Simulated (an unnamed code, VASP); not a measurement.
**One calculation of SiC, two programs**

```
C Si
1.0
     3.14860    0.00000    0.00000
    -1.57430    2.72677    0.00000
     0.00000    0.00000   17.50000
C Si
1 1
Direct
  0.33333 0.66667 0.44571
  0.66667 0.33333 0.44571
```

Alike in both runs: task single point; functional PBE; dispersion D3(BJ); k mesh 9 × 9 × 1; occupations gaussian, width 0.05 eV; no spin polarisation.

```csv
,VASP,unnamed code
version,VASP 6.6.1,unnamed code
potentials or method,"VASP PAW PBE potentials, release 64 (C, Si), cutoff 520 eV","scalar-relativistic, plane waves, PAW"
valence electrons in the cell,8,8
```

VASP gave:

| Quantity | Value |
| --- | --- |
| gap on the k mesh at the Fermi level (eV) | 2.39 |

**Question.** Which values does the unnamed code return?

**Answer.** gap on the k mesh at the Fermi level (eV): 2.40.

Cost of the runs:

|  | VASP | unnamed code |
| --- | --- | --- |
| wall time | not given | 9.6 s |
| run on | 1 core | 1 thread |
| processor | Intel Xeon 8259CL | Arm Neoverse V1 |
| launch command | `mpirun -np 1 vasp_std > vasp.out` | `dft run input.yaml --threads 1 --pin off --max-ram 3072MiB --backend cpu --events-out ev --progress --plain --runs-dir out` |

Each run was timed once on a shared host, so it is rough. A time includes anything else that the run computed. The unnamed code was a development build.
